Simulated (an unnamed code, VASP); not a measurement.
# Two plane-wave programs on SnO

```
CELL_PARAMETERS angstrom
3.13193 0.00000 0.00000
0.00000 3.13193 0.00000
0.00000 0.00000 3.13193
ATOMIC_POSITIONS crystal
Sn 0.00000 0.00000 0.00000
O 0.50000 0.50000 0.50000
```

Alike in both runs: task single point; functional PBE-based screened hybrid with a share of 0.25 of exact exchange and HFSCREEN = 0.4; k mesh 5 × 5 × 5; occupations fermi-dirac, width 0.05 eV; no spin polarisation.

|  | VASP | unnamed code |
| --- | --- | --- |
| version | VASP 6.6.1 | unnamed code |
| potentials or method | VASP PAW PBE potentials, release 64 (Sn_d, O) | unnamed-code PAW |
| plane-wave cutoff (eV) | 520 | 420 |
| valence electrons in the cell | 20 | 20 |

VASP gave:

```
gap on the k mesh at the Fermi level (eV) : 1.70
least direct gap on the mesh (eV)         : 2.19
pressure (GPa)                            : -3.1
```

**Question.** Which values does the unnamed code return?

**Answer.** gap on the k mesh at the Fermi level (eV): 1.70; least direct gap on the mesh (eV): 2.19; pressure (GPa): -3.2.

VASP's potentials were made for PBE, not for PBE-based screened hybrid.

Noted on the unnamed code's run: odd divisions of the mesh miss points on the zone boundary, where band edges often lie, so the gap on the mesh can be too wide.

How long it took:

- unnamed code: 9.3 s of wall time on 1 NVIDIA H100 GPU, with 2 threads of an AMD EPYC 7R13 (Zen 3).

Each time is that of a single run on a shared host, so it is rough. A time includes anything else that the run computed. The unnamed code was a development build.
